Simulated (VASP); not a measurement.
# Te2Pt in VASP: single point with PBE+D4

Aim: the single point of Te2Pt with PBE+D4.

All numbers are computed with VASP 6.6.1; they aren't measurements. Logs are shortened: lines on timing, memory, paths and dates and some standing lists are left out, and cuts for length are marked.

### 1 The cell of the first run

The cell holds a slab with vacuum, 3 atoms: a = 3.919 Å, b = 3.919 Å, c = 26.180 Å, α = 90.00°, β = 90.00°, γ = 120.00°.

### 2 Single point, PBE+D4

Contents of INCAR:

```
SYSTEM = Te2Pt
  PREC = Accurate
  ENCUT = 400
  EDIFF = 1E-6
  ISMEAR = 0
  SIGMA = 0.04
  LREAL = .False.
  LASPH = .True.
  NELM = 120
  ALGO = Normal
  ISIF = 2
  LWAVE = .False.
  LCHARG = .True.
  LDIPOL = .True.
  IDIPOL = 3
  DIPOL = 0.5 0.5 0.343
  GGA = PE
  IVDW = 13
  LELF = .True.
  LVHAR = .True.
  LVACPOTAV = .True.
  NBANDS = 18
  GGA_COMPAT = .False.
  NELMDL = -8
```

Contents of KPOINTS:

```
Automatic mesh
0
Gamma
  12 12 1
  0 0 0
```

Contents of POSCAR:

```
Te2Pt
1.0
    3.9194990715      0.0000000000      0.0000000000
   -1.9597495357      3.3943857660      0.0000000000
    0.0000000000      0.0000000000     26.1800000000
Te Pt
2 1
Direct
    0.3333333333      0.6666666667      0.2887138656
    0.6666666667      0.3333333333      0.3980633714
    0.0000000000      0.0000000000      0.3436202776
```

Potentials or basis: VASP PAW PBE potentials, release 64 (Te, Pt).

Command:

```sh
$ cat potpaw_PBE.64/Te/POTCAR potpaw_PBE.64/Pt/POTCAR > POTCAR
$ mpirun -np 1 vasp_std > vasp.out
```

OUTCAR:

```text
SYSTEM = Te2Pt
   PREC = Accurate
   ENCUT = 400
   EDIFF = 1E-6
   ISMEAR = 0
   LREAL = .False.
   LASPH = .True.
   NELM = 120
   ISIF = 2
   GGA = PE
   IVDW = 13
   NELMDL = -8

 ion  position               nearest neighbor table
   1  0.333  0.667  0.289-   3 2.68   3 2.68   3 2.68   2 3.65   2 3.65   2 3.65
   2  0.667  0.333  0.398-   3 2.67   3 2.67   3 2.67   1 3.65   1 3.65   1 3.65
   3  0.000  0.000  0.344-   2 2.67   2 2.67   2 2.67   1 2.68   1 2.68   1 2.68

  LATTYP: Found a hexagonal cell.
 ALAT       =     3.9194990715
 C/A-ratio  =     6.6794249781

  Lattice vectors:

 A1 = (   3.9194990715,   0.0000000000,   0.0000000000)
 A2 = (  -1.9597495357,   3.3943857660,   0.0000000000)
 A3 = (   0.0000000000,   0.0000000000,  26.1800000000)

Analysis of symmetry for initial positions (statically):
=====================================================================
 Subroutine PRICEL returns:
 Original cell was already a primitive cell.

 Routine SETGRP: Setting up the symmetry group for a
 hexagonal supercell.

 Subroutine GETGRP returns: Found  6 space group operations
 (whereof  6 operations were pure point group operations)
 out of a pool of 24 trial point group operations.

The static configuration has the point symmetry C_3v.

Analysis of symmetry for dynamics (positions and initial velocities):
=====================================================================
 Subroutine PRICEL returns:
 Original cell was already a primitive cell.

 Routine SETGRP: Setting up the symmetry group for a
 hexagonal supercell.

 Subroutine GETGRP returns: Found  6 space group operations
 (whereof  6 operations were pure point group operations)
 out of a pool of 24 trial point group operations.

The dynamic configuration has the point symmetry C_3v.

 Subroutine INISYM returns: Found  6 space group operations
 (whereof  6 operations are pure point group operations),
 and found     1 'primitive' translations

----------------------------------------------------------------------------------------

                                     Primitive cell

  volume of cell :     348.3064

  direct lattice vectors                    reciprocal lattice vectors
     3.919499072  0.000000000  0.000000000     0.255134644  0.147302055  0.000000000
    -1.959749536  3.394385766  0.000000000     0.000000000  0.294604111  0.000000000
     0.000000000  0.000000000 26.180000000     0.000000000  0.000000000  0.038197097

  length of vectors
     3.919499072  3.919499071 26.180000000     0.294604111  0.294604111  0.038197097

[... 76 lines left out ...]
   EDIFF  = 0.1E-05   stopping-criterion for ELM
   LREAL  =      F    real-space projection
[... 7 lines left out ...]
   TEBEG  =    0.0;   TEEND  =   0.0 temperature during run
   PSTRESS=    0.0 pullay stress
   NELECT =      22.0000    total number of electrons
   NUPDOWN=      -1.0000    fix difference up-down
   EMIN   =  10.00;   EMAX   =-10.00  energy-range for DOS
   EFERMI =   0.00;   METHOD = LEGACY
   ISMEAR =     0;   SIGMA  =   0.04  broadening in eV -4-tet -1-fermi 0-gaus
   EFERMI_NEDOS =   21; number of points for ismear=-14 and -15
   IALGO  =     38    algorithm
   IMIX   =      4    mixing-type and parameters
     AMIX     =   0.40;   BMIX     =  1.00
     AMIX_MAG =   1.60;   BMIX_MAG =  1.00
  volume/ion in A,a.u.               =     116.10       783.50
  Fermi-wavevector in a.u.,A,eV,Ry     =   0.651971  1.232047  5.783385  0.425067
  Thomas-Fermi vector in A             =   1.721742
   LORBIT       =      0    0 simple, 1 ext, 2 COOP (PROOUT), +10 PAW based schemes
   GGA     = PE    functional components
   LHFCALC =     F    Hartree Fock is set to
   AEXX    =    0.0000 exact exchange contribution
   IVDW    =    13    specifies the selected vdW correction
   LEPSILON=     F    determine dielectric tensor
   LRPA    =     F    only Hartree local field effects (RPA)
 non-spin polarized calculation
 Gauss-broadening in eV      SIGMA  =   0.04
  energy-cutoff  :      400.00
  volume of cell :      348.31
 maximum number of plane-waves:      6383
 NGX is ok and might be reduce to    28
   NGX = 13   NGY = 13   NGZ = 85

 dipolmoment           0.000000      0.000000     -0.000020 electrons x Angstroem

 number of electron      21.9999998 magnetization

 dipolmoment           0.000000      0.000000      0.000273 electrons x Angstroem

 Free energy of the ion-electron system (eV)
  ---------------------------------------------------
  ext. energy  EPLUGINS =         0.00000000
  ---------------------------------------------------
  free energy    TOTEN  =       -13.43911304 eV

  energy without entropy =      -13.43911304  energy(sigma->0) =      -13.43911304

 E-fermi :  -1.6194     XC(G=0):  -2.7709

 val. band max:       -1.8130961179   @ k =   0.0000   0.0000   0.0000
 cond. band min:      -1.3185358467   @ k =   0.2500   0.2500   0.0000
 fundamental gap:      0.4945602712
 Fermi energy:        -1.6194449330

 k-point     1 :       0.0000    0.0000    0.0000
  band No.  band energies     occupation
      1     -14.9814      2.00000
      2     -13.0504      2.00000
      3      -7.3096      2.00000
      4      -7.0965      2.00000
      5      -7.0965      2.00000
      6      -5.4166      2.00000
[... 376 lines left out ...]
      5      -7.1024      2.00000
      6      -5.7499      2.00000
[... 10 lines left out ...]
     17       5.1892      0.00000
     18       5.7918      0.00000

------------------------ aborting loop because EDIFF is reached ----------------------------------------

  DFT-D4 for vdW energy calculation

  Edisp (eV):   -1.21662

  FORCE on cell =-STRESS in cart. coord.  units (eV):
  Direction    XX          YY          ZZ          XY          YZ          ZX
  --------------------------------------------------------------------------------------
  -------------------------------------------------------------------------------------
  Total       0.88192     0.88192     0.01365     0.00000     0.00000     0.00000
  in kB       4.05674     4.05674     0.06278     0.00000     0.00000     0.00000
  external pressure =        2.73 kB  Pullay stress =        0.00 kB

 VOLUME and BASIS-vectors are now :
 -----------------------------------------------------------------------------
  energy-cutoff  :      400.00
  volume of cell :      348.31
      direct lattice vectors                 reciprocal lattice vectors
     3.919499072  0.000000000  0.000000000     0.255134644  0.147302055  0.000000000
    -1.959749536  3.394385766  0.000000000     0.000000000  0.294604111  0.000000000
     0.000000000  0.000000000 26.180000000     0.000000000  0.000000000  0.038197097

 POSITION                                       TOTAL-FORCE (eV/Angst)
 -----------------------------------------------------------------------------------
     -0.00000      2.26292      7.55853         0.000000     -0.000000      0.036306
      1.95975      1.13146     10.42130        -0.000000      0.000000      0.045354
      0.00000      0.00000      8.99598        -0.000000     -0.000000     -0.081660
 -----------------------------------------------------------------------------------
    total drift:                               -0.000000      0.000000     -0.000099

  FREE ENERGIE OF THE ION-ELECTRON SYSTEM (eV)
  ---------------------------------------------------
  free  energy   TOTEN  =       -14.6557366452 eV

  energy  without entropy=      -14.6557366452  energy(sigma->0) =      -14.65573665

 vacuum level on the upper side and lower side of the slab         2.731         2.727
```

OSZICAR:

```text
N       E                     dE             d eps       ncg     rms          rms(c)
DAV:   1     0.144591212010E+03    0.14459E+03   -0.58405E+03   692   0.695E+02
DAV:   2     0.133043179422E+01   -0.14326E+03   -0.13499E+03  1018   0.138E+02
DAV:   3    -0.136230024934E+02   -0.14953E+02   -0.14726E+02   860   0.542E+01
[... 18 lines left out ...]
DAV:  22    -0.134390959792E+02   -0.88538E-05   -0.33232E-07   728   0.344E-03    0.502E-03
DAV:  23    -0.134391071112E+02   -0.11132E-04   -0.25030E-07   660   0.186E-03    0.355E-03
DAV:  24    -0.134391091989E+02   -0.20878E-05   -0.43013E-08   714   0.135E-03    0.337E-03
DAV:  25    -0.134391120673E+02   -0.28684E-05   -0.52628E-08   622   0.144E-03    0.891E-04
DAV:  26    -0.134391130426E+02   -0.97528E-06   -0.21743E-08   674   0.443E-04
   1 F= -.14655737E+02 E0= -.14655737E+02  d E =-.207569E-13
```

stdout:

```text
POSCAR found type information on POSCAR TePt
 POSCAR found :  2 types and       3 ions
 scaLAPACK will be used
 LDA part: xc-table for (Slater+PW92), standard interpolation
 POSCAR, INCAR and KPOINTS ok, starting setup
 FFT: planning ... GRIDC
 FFT: planning ... GRID_SOFT
 FFT: planning ... GRID
 WAVECAR not read
 entering main loop
 -----------------------------------------------------------------------------
|                                                                             |
|           W    W    AA    RRRRR   N    N  II  N    N   GGGG   !!!           |
|           W    W   A  A   R    R  NN   N  II  NN   N  G    G  !!!           |
|           W    W  A    A  R    R  N N  N  II  N N  N  G       !!!           |
|           W WW W  AAAAAA  RRRRR   N  N N  II  N  N N  G  GGG   !            |
|           WW  WW  A    A  R   R   N   NN  II  N   NN  G    G                |
|           W    W  A    A  R    R  N    N  II  N    N   GGGG   !!!           |
|                                                                             |
|     Did not find any points to average over, which means that no vacuum     |
|     field-free region was found. Please increase the size of  your cell     |
|     in the dimension of the dipole correction to obtain accurate            |
|     workfunction values.                                                    |
|                                                                             |
 -----------------------------------------------------------------------------
```

Run time: 2.8 min. Hardware: 1 thread of Intel Xeon 8481C, shared host; peak memory 0.41 GiB.

Results:

```
Free energy                : -14.6557 eV
Largest force              : 0.082 eV/Å
Band gap on the k mesh     : 0.49 eV (least direct gap 1.18 eV)
Dispersion energy per atom : -0.406 eV
```

Forces on the atoms (eV/Å):
```
Te   0.000  0.000  0.036
Te   0.000  0.000  0.045
Pt   0.000  0.000 -0.082
```

Levels at points of the mesh, in eV from the valence-band top:
```tsv
k point	band 7	band 8	band 9	band 10	band 11	band 12	band 13	band 14	band 15	band 16
(0.00, 0.00, 0.00)	-3.60	-2.24	-1.01	0.00	0.00	2.35	2.35	3.66	3.96	4.45
(0.50, 0.00, 0.00)	-3.16	-3.11	-2.82	-2.09	-1.97	1.53	1.97	3.04	4.80	5.65
```

Caveat: spin-orbit coupling is left out, which moves the levels of the heavy elements.
